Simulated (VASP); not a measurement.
A run of VASP 6.6.1 is set up as follows.

File POSCAR:

```
RbAgBr2
1.0
    4.5179929639      0.0000000000      0.0000000000
    0.0000000000      4.5179929639      0.0000000000
    0.0000000000      0.0000000000      6.3563246354
Rb Br Ag
1 2 1
Direct
    0.0000000000      0.0000000000      0.0000000000
    0.0000000000      0.0000000000      0.5000000000
    0.5000000000      0.5000000000      0.0000000000
    0.5000000000      0.5000000000      0.5000000000
```

File INCAR.step1:

```
SYSTEM = RbAgBr2
PREC = Accurate
ENCUT = 520
ISMEAR = 0
SIGMA = 0.01
LREAL = .FALSE.
LASPH = .TRUE.
NELM = 100
NBANDS = 25
GGA = PE
ALGO = Normal
EDIFF = 1E-4
LWAVE = .TRUE.
LCHARG = .FALSE.
```

Contents of INCAR.step2:

```
SYSTEM = RbAgBr2
PREC = Accurate
ENCUT = 520
EDIFF = 1E-6
ISMEAR = 0
SIGMA = 0.01
LREAL = .FALSE.
LASPH = .TRUE.
NELM = 100
ALGO = Normal
ISIF = 2
LWAVE = .FALSE.
LCHARG = .FALSE.
METAGGA = R2SCAN
LMIXTAU = .TRUE.
NBANDS = 25
ISTART = 1
```

The input KPOINTS:

```
regular mesh
0
G
  6 6 4
  0 0 0
```

Potentials or basis: VASP PAW PBE potentials, release 64 (Rb_sv, Br, Ag).

Launch:

```bash
$ cat potpaw_PBE.64/Rb_sv/POTCAR potpaw_PBE.64/Br/POTCAR potpaw_PBE.64/Ag/POTCAR > POTCAR
$ cp INCAR.step1 INCAR
$ mpirun -np 1 vasp_std > vasp.out
$ cp INCAR.step2 INCAR
$ mpirun -np 1 vasp_std > vasp.out
```

Q: What does it give for the band gap on the k mesh?

A: 1.71 eV (least direct gap 2.38 eV).

Q: Estimate the pressure.

A: 0.0 GPa.

Caveat: the PAW data sets were made with another functional, which shifts forces and pressure a little. A k mesh can miss the band edges.

The r2SCAN single point behind this (4 atoms in its input) needed 5.2 min of wall time on one MPI rank of Intel Xeon (Emerald Rapids). The host was shared with other jobs.
